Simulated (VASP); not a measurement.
# LiBi2I2O2 (P-4m2) in VASP: single point with PBE

Aim: the single point of LiBi2I2O2 with PBE.

All numbers are computed with VASP 6.6.1; they aren't measurements. Logs are shortened: lines on timing, memory, paths and dates and some standing lists are left out, and cuts for length are marked.

## 1. The cell of the first run

The structure is tetragonal, space group P-4m2 (No. 115). The conventional cell has a = 4.237 Å, b = 4.237 Å, c = 10.022 Å, α = 90.00°, β = 90.00°, γ = 90.00°. Within 3.6 Å of Li (site symmetry -4m2) lie 4 I at 2.77 Å. Within 3.1 Å of Bi (site symmetry 2mm) lie 4 O at 2.38 Å. I (site symmetry 2mm) has 2 Li at 2.77 Å and 4 Bi at 3.68 Å within 3.7 Å. O (site symmetry -4m2) has 4 Bi at 2.38 Å and 4 O at 3.00 Å within 3.1 Å. Within 3.1 Å of O (site symmetry -4m2) lie 4 Bi at 2.38 Å and 4 O at 3.00 Å.

## 2. Single point, PBE

Input file INCAR:

```
PREC = Accurate
ENCUT = 520
EDIFF = 1E-6
ISMEAR = 0
SIGMA = 0.1
LREAL = F
LASPH = T
NELM = 60
ALGO = Normal
ISIF = 2
LWAVE = F
LCHARG = F
GGA = PE
NBANDS = 38
```

Input file KPOINTS:

```
regular mesh
0
Gamma
  10 10 4
```

Input file POSCAR:

```
LiBi2I2O2
1.0
    4.2370529848      0.0000000000      0.0000000000
    0.0000000000      4.2370529848      0.0000000000
    0.0000000000      0.0000000000     10.0222267533
Li Bi I O
1 2 2 2
Direct
    0.0000000000      0.0000000000      0.5000000000
    0.5000000000      0.0000000000      0.8916445420
    0.0000000000      0.5000000000      0.1083554580
    0.0000000000      0.5000000000      0.6776067988
    0.5000000000      0.0000000000      0.3223932012
    0.5000000000      0.5000000000      0.0000000000
    0.0000000000      0.0000000000      0.0000000000
```

Potentials or basis: VASP PAW PBE potentials, release 64 (Li_sv, Bi_d, I, O).

Launch:

```sh
$ cat potpaw_PBE.64/Li_sv/POTCAR potpaw_PBE.64/Bi_d/POTCAR potpaw_PBE.64/I/POTCAR potpaw_PBE.64/O/POTCAR > POTCAR
$ mpirun -np 1 vasp_std > vasp.out
```

OUTCAR:

```text
PREC = Accurate
   ENCUT = 520
   EDIFF = 1E-6
   ISMEAR = 0
   LREAL = F
   LASPH = T
   NELM = 60
   ISIF = 2
   GGA = PE

 ion  position               nearest neighbor table
   1  0.000  0.000  0.500-   4 2.77   5 2.77   4 2.77   5 2.77
   2  0.500  0.000  0.892-   6 2.38   7 2.38   6 2.38   7 2.38   4 3.68   4 3.68   4 3.68   4 3.68
                             3 3.70   3 3.70   3 3.70   3 3.70
   3  0.000  0.500  0.108-   6 2.38   7 2.38   7 2.38   6 2.38   5 3.68   5 3.68   5 3.68   5 3.68
                             2 3.70   2 3.70   2 3.70   2 3.70
   4  0.000  0.500  0.678-   1 2.77   1 2.77   2 3.68   2 3.68   2 3.68   2 3.68
   5  0.500  0.000  0.322-   1 2.77   1 2.77   3 3.68   3 3.68   3 3.68   3 3.68
   6  0.500  0.500  0.000-   2 2.38   3 2.38   2 2.38   3 2.38
   7  0.000  0.000  0.000-   2 2.38   3 2.38   3 2.38   2 2.38

  LATTYP: Found a simple tetragonal cell.
 ALAT       =     4.2370529848
 C/A-ratio  =     2.3653767818

  Lattice vectors:

 A1 = (   4.2370529848,   0.0000000000,   0.0000000000)
 A2 = (   0.0000000000,   4.2370529848,   0.0000000000)
 A3 = (   0.0000000000,   0.0000000000,  10.0222267533)

Analysis of symmetry for initial positions (statically):
=====================================================================
 Subroutine PRICEL returns:
 Original cell was already a primitive cell.

 Routine SETGRP: Setting up the symmetry group for a
 simple tetragonal supercell.

 Subroutine GETGRP returns: Found  8 space group operations
 (whereof  8 operations were pure point group operations)
 out of a pool of 16 trial point group operations.

The static configuration has the point symmetry D_2d.

Analysis of symmetry for dynamics (positions and initial velocities):
=====================================================================
 Subroutine PRICEL returns:
 Original cell was already a primitive cell.

 Routine SETGRP: Setting up the symmetry group for a
 simple tetragonal supercell.

 Subroutine GETGRP returns: Found  8 space group operations
 (whereof  8 operations were pure point group operations)
 out of a pool of 16 trial point group operations.

The dynamic configuration has the point symmetry D_2d.

 Subroutine INISYM returns: Found  8 space group operations
 (whereof  8 operations are pure point group operations),
 and found     1 'primitive' translations

----------------------------------------------------------------------------------------

                                     Primitive cell

  volume of cell :     179.9252

  direct lattice vectors                    reciprocal lattice vectors
     4.237052985  0.000000000  0.000000000     0.236013098  0.000000000  0.000000000
     0.000000000  4.237052985  0.000000000     0.000000000  0.236013098  0.000000000
     0.000000000  0.000000000 10.022226753     0.000000000  0.000000000  0.099778225

  length of vectors
     4.237052985  4.237052985 10.022226753     0.236013098  0.236013098  0.099778225

  position of ions in fractional coordinates (direct lattice)
     0.000000000  0.000000000  0.500000000
     0.500000000  0.000000000  0.891644542
     0.000000000  0.500000000  0.108355458
     0.000000000  0.500000000  0.677606799
     0.500000000  0.000000000  0.322393201
     0.500000000  0.500000000  0.000000000
     0.000000000  0.000000000  0.000000000

  ion indices of the primitive-cell ions
   primitive index   ion index
                 1           1
                 2           2
                 3           3
                 4           4
                 5           5
                 6           6
                 7           7

----------------------------------------------------------------------------------------

 KPOINTS: regular mesh

Automatic generation of k-mesh.
 Grid dimensions read from file:
 generate k-points for:   10   10    4

 Generating k-lattice:

  Cartesian coordinates                     Fractional coordinates (reciprocal lattice)
     0.023601310  0.000000000  0.000000000     0.100000000  0.000000000  0.000000000
     0.000000000  0.023601310  0.000000000     0.000000000  0.100000000  0.000000000
     0.000000000  0.000000000  0.024944556     0.000000000  0.000000000  0.250000000

  Length of vectors
     0.023601310  0.023601310  0.024944556

  Shift w.r.t. Gamma in fractional coordinates (k-lattice)
     0.000000000  0.000000000  0.000000000

 Subroutine IBZKPT returns following result:
 ===========================================

 Found     63 irreducible k-points:

 Following reciprocal coordinates:
            Coordinates               Weight
  0.000000  0.000000  0.000000      1.000000
  0.100000  0.000000  0.000000      4.000000
  0.200000  0.000000  0.000000      4.000000
  0.300000  0.000000  0.000000      4.000000
  0.400000  0.000000  0.000000      4.000000
  0.500000  0.000000  0.000000      2.000000
[... 16 lines left out ...]
  0.100000  0.000000  0.250000      8.000000
  0.200000  0.000000  0.250000      8.000000
 [... further k-points ...]
   k-points           NKPTS =     63   k-points in BZ     NKDIM =     63   number of bands    NBANDS=     38
   number of dos      NEDOS =    301   number of ions     NIONS =      7
   total plane-waves  NPLWV =  81920
   dimension x,y,z NGX =    32 NGY =   32 NGZ =   80
   dimension x,y,z NGXF=    64 NGYF=   64 NGZF=  160
   ions per type =               1   2   2   2
   NGX,Y,Z   is equivalent  to a cutoff of  12.56, 12.56, 13.27 a.u.
   NGXF,Y,Z  is equivalent  to a cutoff of  25.11, 25.11, 26.54 a.u.
 SYSTEM =  unknown system
   PREC   = accura    normal or accurate (medium, high low for compatibility)
   ISTART =      0    job   : 0-new  1-cont  2-samecut
   ICHARG =      2    charge: 1-file 2-atom 10-const
   ISPIN  =      1    spin polarized calculation?
   LNONCOLLINEAR =      F non collinear calculations
   LSORBIT =      F    spin-orbit coupling
   LASPH  =      T    aspherical Exc in radial PAW
   ENCUT  =  520.0 eV  38.22 Ry    6.18 a.u.   7.88  7.88 18.63*2*pi/ulx,y,z
   NELM   =     60;   NELMIN=  2; NELMDL= -5     # of ELM steps
   EDIFF  = 0.1E-05   stopping-criterion for ELM
   LREAL  =      F    real-space projection
   EDIFFG = 0.1E-04   stopping-criterion for IOM
   NSW    =      0    number of steps for IOM
   IBRION =     -1    ionic relax: 0-MD 1-quasi-New 2-CG
   NFREE  =      0    steps in history (QN), initial steepest desc. (CG)
   ISIF   =      2    stress and relaxation
   ISYM   =      2    0-nonsym 1-usesym 2-fastsym
   POTIM  = 0.5000    time-step for ionic-motion
   TEBEG  =    0.0;   TEEND  =   0.0 temperature during run
   PSTRESS=    0.0 pullay stress
   NELECT =      59.0000    total number of electrons
   NUPDOWN=      -1.0000    fix difference up-down
   EMIN   =  10.00;   EMAX   =-10.00  energy-range for DOS
   EFERMI =   0.00;   METHOD = LEGACY
   ISMEAR =     0;   SIGMA  =   0.10  broadening in eV -4-tet -1-fermi 0-gaus
   EFERMI_NEDOS =   21; number of points for ismear=-14 and -15
   IALGO  =     38    algorithm
   IMIX   =      4    mixing-type and parameters
     AMIX     =   0.40;   BMIX     =  1.00
     AMIX_MAG =   1.60;   BMIX_MAG =  1.00
  volume/ion in A,a.u.               =      25.70       173.46
  Fermi-wavevector in a.u.,A,eV,Ry     =   1.128916  2.133341 17.339953  1.274451
  Thomas-Fermi vector in A             =   2.265607
   LORBIT       =      0    0 simple, 1 ext, 2 COOP (PROOUT), +10 PAW based schemes
   GGA     = PE    functional components
   LHFCALC =     F    Hartree Fock is set to
   AEXX    =    0.0000 exact exchange contribution
   IVDW    =     0    specifies the selected vdW correction
   LEPSILON=     F    determine dielectric tensor
   LRPA    =     F    only Hartree local field effects (RPA)
 non-spin polarized calculation
 Gauss-broadening in eV      SIGMA  =   0.10
  energy-cutoff  :      520.00
  volume of cell :      179.93
 maximum number of plane-waves:      4884
 NGX is ok and might be reduce to    32
   NGX = 15   NGY = 15   NGZ = 37

 number of electron      58.9999997 magnetization

 Free energy of the ion-electron system (eV)
  ---------------------------------------------------
  ext. energy  EPLUGINS =         0.00000000
  ---------------------------------------------------
  free energy    TOTEN  =       -29.12572626 eV

  energy without entropy =      -29.10809668  energy(sigma->0) =      -29.11691147

 E-fermi :   5.7739     XC(G=0):  -8.9295

 val. band max:        5.7638662420   @ k =   0.5000   0.4000   0.2500
 cond. band min:       5.7806873957   @ k =   0.3000   0.2000   0.5000
 fundamental gap:      0.0168211538
 Fermi energy:         5.7739059794

 k-point     1 :       0.0000    0.0000    0.0000
  band No.  band energies     occupation
      1     -41.6046      2.00000
      2     -18.7699      2.00000
      3     -18.5839      2.00000
      4     -18.5839      2.00000
      5     -18.5828      2.00000
      6     -18.5685      2.00000
[... 30 lines left out ...]
     37       9.3553      0.00000
     38       9.6650      0.00000

 k-point     2 :       0.1000    0.0000    0.0000
  band No.  band energies     occupation
      1     -41.6045      2.00000
      2     -18.7650      2.00000
      3     -18.5853      2.00000
      4     -18.5839      2.00000
      5     -18.5820      2.00000
      6     -18.5687      2.00000
[... 30 lines left out ...]
     37       9.7272      0.00000
     38       9.9528      0.00000

 k-point     3 :       0.2000    0.0000    0.0000
  band No.  band energies     occupation
      1     -41.6045      2.00000
      2     -18.7514      2.00000
      3     -18.5886      2.00000
      4     -18.5867      2.00000
      5     -18.5822      2.00000
      6     -18.5760      2.00000
[... 30 lines left out ...]
     37      10.3121      0.00000
[... 781 lines left out ...]
 k-point    23 :       0.1000    0.0000    0.2500
  band No.  band energies     occupation
      1     -41.6045      2.00000
      2     -18.7650      2.00000
      3     -18.5853      2.00000
      4     -18.5839      2.00000
      5     -18.5820      2.00000
      6     -18.5687      2.00000
[... 30 lines left out ...]
     37       9.8667      0.00000
     38      10.1766      0.00000

 k-point    24 :       0.2000    0.0000    0.2500
  band No.  band energies     occupation
      1     -41.6045      2.00000
      2     -18.7514      2.00000
      3     -18.5886      2.00000
      4     -18.5867      2.00000
      5     -18.5822      2.00000
      6     -18.5760      2.00000
[... 30 lines left out ...]
     37      10.3976      0.00000
     38      10.5352      0.00000

 [... further k-points ...]

------------------------ aborting loop because EDIFF is reached ----------------------------------------

  FORCE on cell =-STRESS in cart. coord.  units (eV):
  Direction    XX          YY          ZZ          XY          YZ          ZX
  --------------------------------------------------------------------------------------
  -------------------------------------------------------------------------------------
  Total       -0.0019476     -0.0019476     -0.0240897      0.0000000      0.0000000      0.0000000
  in kB       -0.0173426     -0.0173426     -0.2145115      0.0000000      0.0000000      0.0000000
  external PRESSURE =      -0.0830656 kB  Pullay stress =       0.0000000 kB

 VOLUME and BASIS-vectors are now :
 -----------------------------------------------------------------------------
  energy-cutoff  :      520.00
  volume of cell :      179.93
      direct lattice vectors                 reciprocal lattice vectors
     4.237052985  0.000000000  0.000000000     0.236013098  0.000000000  0.000000000
     0.000000000  4.237052985  0.000000000     0.000000000  0.236013098  0.000000000
     0.000000000  0.000000000 10.022226753     0.000000000  0.000000000  0.099778225

 POSITION                                       TOTAL-FORCE (eV/Angst)
 -----------------------------------------------------------------------------------
      0.00000      0.00000      5.01111         0.000000      0.000000      0.000000
      2.11853      0.00000      8.93626         0.000000     -0.000000     -0.031890
      0.00000      2.11853      1.08596         0.000000      0.000000      0.031890
      0.00000      2.11853      6.79113         0.000000      0.000000      0.006804
      2.11853      0.00000      3.23110         0.000000      0.000000     -0.006804
      2.11853      2.11853      0.00000         0.000000     -0.000000      0.000000
      0.00000      0.00000      0.00000        -0.000000      0.000000      0.000000
 -----------------------------------------------------------------------------------
    total drift:                                0.000000     -0.000000     -0.000000

  FREE ENERGIE OF THE ION-ELECTRON SYSTEM (eV)
  ---------------------------------------------------
  free  energy   TOTEN  =       -29.1257262569 eV

  energy  without entropy=      -29.1080966840  energy(sigma->0) =      -29.11691147
```

It took 11 min on 1 thread of Intel Xeon 8259CL, shared host; peak memory 0.53 GiB.

What came out:

* Free energy: -29.1257 eV
* Largest force: 0.032 eV/Å
* Band gap on the k mesh: zero (an odd number of electrons rules out a gap without spin polarisation)

Forces on the atoms (eV/Å):
```
Li   0.000  0.000  0.000
Bi   0.000  0.000 -0.032
Bi   0.000  0.000  0.032
I    0.000  0.000  0.007
I    0.000  0.000 -0.007
O    0.000  0.000  0.000
O    0.000  0.000  0.000
```

Levels at points of the mesh, in eV from the Fermi level:
```tsv
k point	band 26	band 27	band 28	band 29	band 30	band 31	band 32	band 33	band 34	band 35
(0.00, 0.00, 0.00)	-3.11	-3.11	-2.71	-2.71	-0.89	-0.13	1.82	1.82	3.04	3.15
(0.50, 0.00, 0.00)	-3.25	-3.07	-2.82	-2.39	1.20	1.22	1.49	1.66	2.23	2.28
(0.50, 0.50, 0.00)	-3.81	-3.57	-3.44	-3.44	-0.18	-0.05	1.56	1.56	2.45	2.70
(0.00, 0.00, 0.50)	-3.17	-3.17	-2.63	-2.63	-0.84	-0.57	1.66	1.66	3.26	3.33
(0.50, 0.00, 0.50)	-3.31	-3.08	-2.82	-2.39	1.28	1.31	1.38	1.48	2.26	2.29
(0.50, 0.50, 0.50)	-3.81	-3.81	-3.52	-3.52	-0.01	0.22	1.53	1.53	2.13	2.26
```

Caveat: the cutoff is under 1.25 times the usual one of these potentials, so pressure, stress and relaxed cells hold a basis-set (Pulay) error; spin-orbit coupling is left out, which moves the levels of the heavy elements; an odd number of electrons without spin polarisation forces a metal; a magnetic or distorted state may lie lower.
